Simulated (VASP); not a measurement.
# SiO2 (eos) (P3_221) in VASP: a series of runs

The runs below take SiO2 (eos) through single point, with LDA.

All numbers are computed with VASP 6.6.1; they aren't measurements. Logs are shortened: lines on timing, memory, paths and dates and some standing lists are left out, and cuts for length are marked.

## Step 1: The cell of the first run

It takes space group P3_221 (No. 154, trigonal). The conventional cell has a = 4.695 Å, b = 4.695 Å, c = 5.246 Å, α = 90.00°, β = 90.00°, γ = 120.00°. Within 2.1 Å of Si (site symmetry 2) lie 4 O at 1.60 to 1.61 Å. O (site symmetry 1) has 2 Si at 1.60 to 1.61 Å within 2.1 Å.

## Step 2: Single point, LDA (volume scaled by 0.91, then relaxed in part)

Contents of INCAR:

```
SYSTEM = SiO2
PREC = Accurate
ENCUT = 600
EDIFF = 1E-6
ISMEAR = 0
SIGMA = 0.02
LREAL = .FALSE.
LASPH = .TRUE.
NELM = 120
ALGO = Normal
ISIF = 2
LWAVE = .FALSE.
LCHARG = .FALSE.
GGA = CA
NBANDS = 34
GGA_COMPAT = .FALSE.
```

Contents of KPOINTS:

```
regular mesh
0
G
  6 6 4
  0 0 0
```

Contents of POSCAR:

```
SiO2
1.0
    4.6950616707      0.0000000000      0.0000000000
   -2.3475308354      4.0660426792      0.0000000000
    0.0000000000      0.0000000000      5.2456664178
Si O
3 6
Direct
    0.4513340304      0.0000000000      0.6666666667
    0.0000000000      0.4513340304      0.3333333333
    0.5486659696      0.5486659696      0.0000000000
    0.4022016987      0.2966801498      0.7634756880
    0.2966801498      0.4022016987      0.2365243120
    0.7033198502      0.1055215489      0.4301423546
    0.5977983013      0.8944784511      0.9031909787
    0.8944784511      0.5977983013      0.0968090213
    0.1055215489      0.7033198502      0.5698576454
```

Potentials or basis: VASP PAW LDA potentials, release 64 (Si, O).

Launch:

```sh
$ cat potpaw_LDA.64/Si/POTCAR potpaw_LDA.64/O/POTCAR > POTCAR
$ mpirun -np 1 vasp_std > vasp.out
```

OUTCAR:

```text
SYSTEM = SiO2
   PREC = Accurate
   ENCUT = 600
   EDIFF = 1E-6
   ISMEAR = 0
   LREAL = .FALSE.
   LASPH = .TRUE.
   NELM = 120
   ISIF = 2
   GGA = CA

 ion  position               nearest neighbor table
   1  0.451  0.000  0.667-   9 1.60   4 1.60   7 1.61   6 1.61   3 2.95   3 2.95   2 2.95   2 2.95

   2  0.000  0.451  0.333-   5 1.60   6 1.60   8 1.61   9 1.61   3 2.95   3 2.95   1 2.95   1 2.95

   3  0.549  0.549  0.000-   8 1.60   7 1.60   5 1.61   4 1.61   2 2.95   2 2.95   1 2.95   1 2.95

   4  0.402  0.297  0.763-   1 1.60   3 1.61
   5  0.297  0.402  0.237-   2 1.60   3 1.61
   6  0.703  0.106  0.430-   2 1.60   1 1.61
   7  0.598  0.894  0.903-   3 1.60   1 1.61
   8  0.894  0.598  0.097-   3 1.60   2 1.61
   9  0.106  0.703  0.570-   1 1.60   2 1.61

  LATTYP: Found a hexagonal cell.
 ALAT       =     4.6950616707
 C/A-ratio  =     1.1172731661

  Lattice vectors:

 A1 = (   4.6950616707,   0.0000000000,   0.0000000000)
 A2 = (  -2.3475308354,   4.0660426792,   0.0000000000)
 A3 = (   0.0000000000,   0.0000000000,   5.2456664178)

Analysis of symmetry for initial positions (statically):
=====================================================================
 Subroutine PRICEL returns:
 Original cell was already a primitive cell.

 Routine SETGRP: Setting up the symmetry group for a
 hexagonal supercell.

 Subroutine GETGRP returns: Found  6 space group operations
 (whereof  2 operations were pure point group operations)
 out of a pool of 24 trial point group operations.

The static configuration has the point symmetry C_2 .
 The point group associated with its full space group is D_3 .

Analysis of symmetry for dynamics (positions and initial velocities):
=====================================================================
 Subroutine PRICEL returns:
 Original cell was already a primitive cell.

 Routine SETGRP: Setting up the symmetry group for a
 hexagonal supercell.

 Subroutine GETGRP returns: Found  6 space group operations
 (whereof  2 operations were pure point group operations)
 out of a pool of 24 trial point group operations.

The dynamic configuration has the point symmetry C_2 .
 The point group associated with its full space group is D_3 .

 Subroutine INISYM returns: Found  6 space group operations
 (whereof  2 operations are pure point group operations),
 and found     1 'primitive' translations

----------------------------------------------------------------------------------------

                                     Primitive cell

  volume of cell :     100.1415

  direct lattice vectors                    reciprocal lattice vectors
     4.695061671  0.000000000  0.000000000     0.212989748  0.122969688  0.000000000
    -2.347530835  4.066042679  0.000000000     0.000000000  0.245939376  0.000000000
     0.000000000  0.000000000  5.245666418     0.000000000  0.000000000  0.190633548

  length of vectors
     4.695061671  4.695061671  5.245666418     0.245939376  0.245939376  0.190633548

  position of ions in fractional coordinates (direct lattice)
     0.451334030  0.000000000  0.666666667
     0.000000000  0.451334030  0.333333333
     0.548665970  0.548665970  0.000000000
     0.402201699  0.296680150  0.763475688
     0.296680150  0.402201699  0.236524312
     0.703319850  0.105521549  0.430142355
     0.597798301  0.894478451  0.903190979
     0.894478451  0.597798301  0.096809021
     0.105521549  0.703319850  0.569857645

  ion indices of the primitive-cell ions
   primitive index   ion index
                 1           1
                 2           2
                 3           3
                 4           4
                 5           5
                 6           6
                 7           7
                 8           8
                 9           9

----------------------------------------------------------------------------------------

 KPOINTS: regular mesh

Automatic generation of k-mesh.
 Grid dimensions read from file:
 generate k-points for:    6    6    4

 Generating k-lattice:

  Cartesian coordinates                     Fractional coordinates (reciprocal lattice)
     0.035498291  0.020494948  0.000000000     0.166666667  0.000000000  0.000000000
     0.000000000  0.040989896  0.000000000     0.000000000  0.166666667  0.000000000
     0.000000000  0.000000000  0.047658387     0.000000000  0.000000000  0.250000000

  Length of vectors
     0.040989896  0.040989896  0.047658387

  Shift w.r.t. Gamma in fractional coordinates (k-lattice)
     0.000000000  0.000000000  0.000000000

 Subroutine IBZKPT returns following result:
 ===========================================

 Found     24 irreducible k-points:

 Following reciprocal coordinates:
            Coordinates               Weight
  0.000000  0.000000  0.000000      1.000000
  0.166667  0.000000  0.000000      6.000000
  0.333333  0.000000  0.000000      6.000000
  0.500000  0.000000  0.000000      3.000000
  0.166667  0.166667  0.000000      6.000000
  0.333333  0.166667  0.000000     12.000000
[... 16 lines left out ...]
  0.333333  0.166667  0.500000     12.000000
  0.333333  0.333333  0.500000      2.000000
   k-points           NKPTS =     24   k-points in BZ     NKDIM =     24   number of bands    NBANDS=     34
   number of dos      NEDOS =    301   number of ions     NIONS =      9
   total plane-waves  NPLWV =  67200
   dimension x,y,z NGX =    40 NGY =   40 NGZ =   42
   dimension x,y,z NGXF=    80 NGYF=   80 NGZF=   84
   ions per type =               3   6
   NGX,Y,Z   is equivalent  to a cutoff of  14.16, 14.16, 13.31 a.u.
   NGXF,Y,Z  is equivalent  to a cutoff of  28.33, 28.33, 26.62 a.u.
 SYSTEM =  SiO2
   PREC   = accura    normal or accurate (medium, high low for compatibility)
   ISTART =      0    job   : 0-new  1-cont  2-samecut
   ICHARG =      2    charge: 1-file 2-atom 10-const
   ISPIN  =      1    spin polarized calculation?
   LNONCOLLINEAR =      F non collinear calculations
   LSORBIT =      F    spin-orbit coupling
   LASPH  =      T    aspherical Exc in radial PAW
   ENCUT  =  600.0 eV  44.10 Ry    6.64 a.u.   9.38  9.38 10.48*2*pi/ulx,y,z
   NELM   =    120;   NELMIN=  2; NELMDL= -5     # of ELM steps
   EDIFF  = 0.1E-05   stopping-criterion for ELM
   LREAL  =      F    real-space projection
   EDIFFG = 0.1E-04   stopping-criterion for IOM
   NSW    =      0    number of steps for IOM
   IBRION =     -1    ionic relax: 0-MD 1-quasi-New 2-CG
   NFREE  =      0    steps in history (QN), initial steepest desc. (CG)
   ISIF   =      2    stress and relaxation
   ISYM   =      2    0-nonsym 1-usesym 2-fastsym
   POTIM  = 0.5000    time-step for ionic-motion
   TEBEG  =    0.0;   TEEND  =   0.0 temperature during run
   PSTRESS=    0.0 pullay stress
   NELECT =      48.0000    total number of electrons
   NUPDOWN=      -1.0000    fix difference up-down
   EMIN   =  10.00;   EMAX   =-10.00  energy-range for DOS
   EFERMI =   0.00;   METHOD = LEGACY
   ISMEAR =     0;   SIGMA  =   0.02  broadening in eV -4-tet -1-fermi 0-gaus
   EFERMI_NEDOS =   21; number of points for ismear=-14 and -15
   IALGO  =     38    algorithm
   IMIX   =      4    mixing-type and parameters
     AMIX     =   0.40;   BMIX     =  1.00
     AMIX_MAG =   1.60;   BMIX_MAG =  1.00
  volume/ion in A,a.u.               =      11.13        75.09
  Fermi-wavevector in a.u.,A,eV,Ry     =   1.281201  2.421119 22.333638  1.641476
  Thomas-Fermi vector in A             =   2.413585
   LORBIT       =      0    0 simple, 1 ext, 2 COOP (PROOUT), +10 PAW based schemes
   GGA     = CA    functional components
   LHFCALC =     F    Hartree Fock is set to
   AEXX    =    0.0000 exact exchange contribution
   IVDW    =     0    specifies the selected vdW correction
   LEPSILON=     F    determine dielectric tensor
   LRPA    =     F    only Hartree local field effects (RPA)
 non-spin polarized calculation
 Gauss-broadening in eV      SIGMA  =   0.02
  energy-cutoff  :      600.00
  volume of cell :      100.14
 maximum number of plane-waves:      3360
 NGX is ok and might be reduce to    40
   NGX = 19   NGY = 19   NGZ = 21

 number of electron      47.9999992 magnetization

 Free energy of the ion-electron system (eV)
  ---------------------------------------------------
  ext. energy  EPLUGINS =         0.00000000
  ---------------------------------------------------
  free energy    TOTEN  =       -77.78774926 eV

  energy without entropy =      -77.78774926  energy(sigma->0) =      -77.78774926

 E-fermi :   2.0246     XC(G=0): -10.5119

 val. band max:        1.9117913247   @ k =   0.3333   0.3333   0.0000
 cond. band min:       8.0725139259   @ k =   0.0000   0.0000   0.0000
 fundamental gap:      6.1607226012
 Fermi energy:         2.0245711540

 k-point     1 :       0.0000    0.0000    0.0000
  band No.  band energies     occupation
      1     -17.4993      2.00000
      2     -15.7401      2.00000
      3     -15.7401      2.00000
      4     -15.0206      2.00000
      5     -15.0206      2.00000
      6     -14.8905      2.00000
[... 26 lines left out ...]
     33      13.7896      0.00000
     34      14.8473      0.00000

 k-point     2 :       0.1667    0.0000    0.0000
  band No.  band energies     occupation
      1     -17.3982      2.00000
      2     -15.8197      2.00000
      3     -15.7230      2.00000
      4     -15.0733      2.00000
      5     -15.0453      2.00000
      6     -14.9140      2.00000
[... 26 lines left out ...]
     33      13.9141      0.00000
     34      14.3900      0.00000
[... 775 lines left out ...]
     33      13.4371      0.00000
     34      13.8321      0.00000

 k-point    24 :       0.3333    0.3333    0.5000
  band No.  band energies     occupation
      1     -16.6902      2.00000
      2     -16.0706      2.00000
      3     -16.0706      2.00000
      4     -15.1945      2.00000
      5     -15.1222      2.00000
      6     -15.1222      2.00000
[... 26 lines left out ...]
     33      13.6196      0.00000
     34      13.7092      0.00000

------------------------ aborting loop because EDIFF is reached ----------------------------------------

  FORCE on cell =-STRESS in cart. coord.  units (eV):
  Direction    XX          YY          ZZ          XY          YZ          ZX
  --------------------------------------------------------------------------------------
  -------------------------------------------------------------------------------------
  Total        2.8946846      2.8946846      2.9562224     -0.0000000      0.0000000      0.0000000
  in kB       46.3124680     46.3124680     47.2970200     -0.0000000      0.0000000      0.0000000
  external PRESSURE =      46.6406520 kB  Pullay stress =       0.0000000 kB

 VOLUME and BASIS-vectors are now :
 -----------------------------------------------------------------------------
  energy-cutoff  :      600.00
  volume of cell :      100.14
      direct lattice vectors                 reciprocal lattice vectors
     4.695061671  0.000000000  0.000000000     0.212989748  0.122969688  0.000000000
    -2.347530835  4.066042679  0.000000000     0.000000000  0.245939376  0.000000000
     0.000000000  0.000000000  5.245666418     0.000000000  0.000000000  0.190633548

 POSITION                                       TOTAL-FORCE (eV/Angst)
 -----------------------------------------------------------------------------------
      2.11904      0.00000      3.49711        -0.024568      0.000000     -0.000000
     -1.05952      1.83514      1.74856         0.012284     -0.021277      0.000000
      1.28801      2.23090      0.00000         0.012284      0.021277      0.000000
      1.19190      1.20631      4.00494        -0.021132      0.008324     -0.009364
      0.44875      1.63537      1.24073         0.017775     -0.014139      0.009364
      3.05441      0.42906      2.25638         0.003358     -0.022463     -0.009364
      0.70688      3.63699      4.73784         0.003358      0.022463      0.009364
      2.79628      2.43067      0.50783         0.017775      0.014139     -0.009364
     -1.15563      2.85973      2.98928        -0.021132     -0.008324      0.009364
 -----------------------------------------------------------------------------------
    total drift:                                0.000001      0.000001      0.000000

  FREE ENERGIE OF THE ION-ELECTRON SYSTEM (eV)
  ---------------------------------------------------
  free  energy   TOTEN  =       -77.7877492556 eV

  energy  without entropy=      -77.7877492556  energy(sigma->0) =      -77.78774926
```

Wall time 2.2 min (1 thread of Intel Xeon 8259CL, shared host); peak memory 0.23 GiB.

Results:

| Quantity | Value |
| --- | --- |
| Free energy | -77.7877 eV |
| Pressure | 4.7 GPa |
| Largest force | 0.025 eV/Å |
| Band gap on the k mesh | 6.16 eV, indirect (least direct gap 6.34 eV) |

Forces on the atoms (eV/Å):
```
Si  -0.025  0.000  0.000
Si   0.012 -0.021  0.000
Si   0.012  0.021  0.000
O   -0.021  0.008 -0.009
O    0.018 -0.014  0.009
O    0.003 -0.022 -0.009
O    0.003  0.022  0.009
O    0.018  0.014 -0.009
O   -0.021 -0.008  0.009
```

Stress tensor (GPa, compression positive):
```
4.63 0.00 0.00
0.00 4.63 0.00
0.00 0.00 4.73
```

 A k mesh can miss the band edges.

## Step 3: Single point, LDA (volume scaled by 0.94, then relaxed in part)

Contents of INCAR:

```
ALGO = Normal ; EDIFF = 1E-6
ENCUT = 600 ; GGA_COMPAT = False
ISIF = 2 ; ISMEAR = 0
LASPH = True ; LCHARG = False
LREAL = False ; LWAVE = False
NBANDS = 34 ; NELM = 120
PREC = Accurate ; SIGMA = 0.02
```

Contents of KPOINTS:

```
k-points
0
Gamma
  6 6 4
```

Contents of POSCAR:

```
SiO2
1.0
    4.7552716957      0.0000000000      0.0000000000
   -2.3776358478      4.1181860904      0.0000000000
    0.0000000000      0.0000000000      5.2822513380
Si O
3 6
Direct
    0.4556027182      0.0000000000      0.6666666667
    0.0000000000      0.4556027182      0.3333333333
    0.5443972818      0.5443972818      0.0000000000
    0.4055178568      0.2903967321      0.7678678346
    0.2903967321      0.4055178568      0.2321321654
    0.7096032679      0.1151211247      0.4345345013
    0.5944821432      0.8848788753      0.8987988320
    0.8848788753      0.5944821432      0.1012011680
    0.1151211247      0.7096032679      0.5654654987
```

Potentials or basis: VASP PAW LDA potentials, release 64 (Si, O).

Launch:

```sh
$ cat potpaw_LDA.64/Si/POTCAR potpaw_LDA.64/O/POTCAR > POTCAR
$ mpirun -np 1 vasp_std > vasp.out
```

Wall time 2.1 min (1 thread of Intel Xeon 8259CL, shared host); peak memory 0.23 GiB.

Results (log left out):

```yaml
Free_energy: -77.8674 eV
Pressure: 2.9 GPa
Largest_force: 0.021 eV/Å
Band_gap_on_the_k_mesh: 6.04 eV, indirect (least direct gap 6.26 eV)
```

Forces on the atoms (eV/Å):
```
Si  -0.019  0.000  0.000
Si   0.010 -0.017  0.000
Si   0.010  0.017  0.000
O   -0.016  0.011 -0.008
O    0.018 -0.008  0.008
O   -0.002 -0.020 -0.008
O   -0.002  0.020  0.008
O    0.018  0.008 -0.008
O   -0.016 -0.011  0.008
```

Levels at points of the mesh, in eV from the valence-band top:
```csv
k point,band 20,band 21,band 22,band 23,band 24,band 25,band 26,band 27,band 28,band 29
"(0.00, 0.00, 0.00)",-1.13,-1.08,-1.08,-0.22,-0.22,6.04,9.11,9.11,10.20,10.20
"(0.50, 0.00, 0.00)",-1.09,-0.94,-0.62,-0.30,-0.04,8.48,9.15,9.46,9.47,10.71
"(0.00, 0.00, 0.50)",-1.39,-1.30,-0.44,-0.44,-0.08,8.09,8.09,8.99,9.49,9.49
"(0.50, 0.00, 0.50)",-1.02,-0.97,-0.94,-0.59,-0.12,9.05,9.51,9.57,9.84,10.13
```

 A k mesh can miss the band edges.

## Step 4: Single point, LDA (volume scaled by 0.97, then relaxed in part)

Contents of INCAR:

```
ALGO     = Normal         # electronic algorithm
EDIFF    = 1E-6           # SCF threshold, eV
ENCUT    = 600            # plane-wave cutoff, eV
GGA_COMPAT= F            
ISIF     = 2              # what is computed and relaxed
ISMEAR   = 0              # smearing method
LASPH    = T              # aspherical terms in the spheres
LCHARG   = F              # write CHGCAR
LREAL    = F              # projectors in reciprocal space
LWAVE    = F              # write WAVECAR
NBANDS   = 34             # bands
NELM     = 120            # most SCF steps
PREC     = Accurate       # precision mode
SIGMA    = 0.02           # smearing width, eV
```

KPOINTS is that of step 3.

Contents of POSCAR:

```
SiO2
1.0
    4.8120633175      0.0000000000      0.0000000000
   -2.4060316587      4.1673690775      0.0000000000
    0.0000000000      0.0000000000      5.3229323597
Si O
3 6
Direct
    0.4599886871      0.0000000000      0.6666666667
    0.0000000000      0.4599886871      0.3333333333
    0.5400113129      0.5400113129      0.0000000000
    0.4084889328      0.2836776753      0.7729208073
    0.2836776753      0.4084889328      0.2270791927
    0.7163223247      0.1248112575      0.4395874740
    0.5915110672      0.8751887425      0.8937458594
    0.8751887425      0.5915110672      0.1062541406
    0.1248112575      0.7163223247      0.5604125260
```

Launch:

```sh
$ cat potpaw_LDA.64/Si/POTCAR potpaw_LDA.64/O/POTCAR > POTCAR
$ mpirun -np 1 vasp_std > vasp.out
```

It took 2.3 min on 1 thread of Intel Xeon 8259CL, shared host; peak memory 0.25 GiB.

It converged, with:

| Property | Result |
| --- | --- |
| Free energy | -77.9141 eV |
| Pressure | 1.4 GPa |
| Largest force | 0.019 eV/Å |
| Band gap on the k mesh | 5.93 eV, indirect (least direct gap 6.19 eV) |

Forces in eV/Å, atoms in the order of the input:
```
Si  -0.015  0.000  0.000
Si   0.008 -0.013  0.000
Si   0.008  0.013  0.000
O   -0.015  0.010 -0.008
O    0.016 -0.007  0.008
O   -0.002 -0.018 -0.008
O   -0.002  0.018  0.008
O    0.016  0.007 -0.008
O   -0.015 -0.010  0.008
```

Levels at points of the mesh, in eV from the valence-band top:
```csv
k point,band 21,band 22,band 23,band 24,band 25,band 26,band 27,band 28
"(0.00, 0.00, 0.00)",-1.07,-0.99,-0.26,-0.26,5.93,9.08,9.08,9.94
"(0.50, 0.00, 0.00)",-0.99,-0.68,-0.29,-0.05,8.31,9.00,9.43,9.46
"(0.00, 0.00, 0.50)",-1.33,-0.36,-0.36,-0.07,7.94,7.94,8.88,9.47
"(0.50, 0.00, 0.50)",-0.94,-0.92,-0.59,-0.14,8.93,9.39,9.49,9.70
```

[end of part 1 of 2]
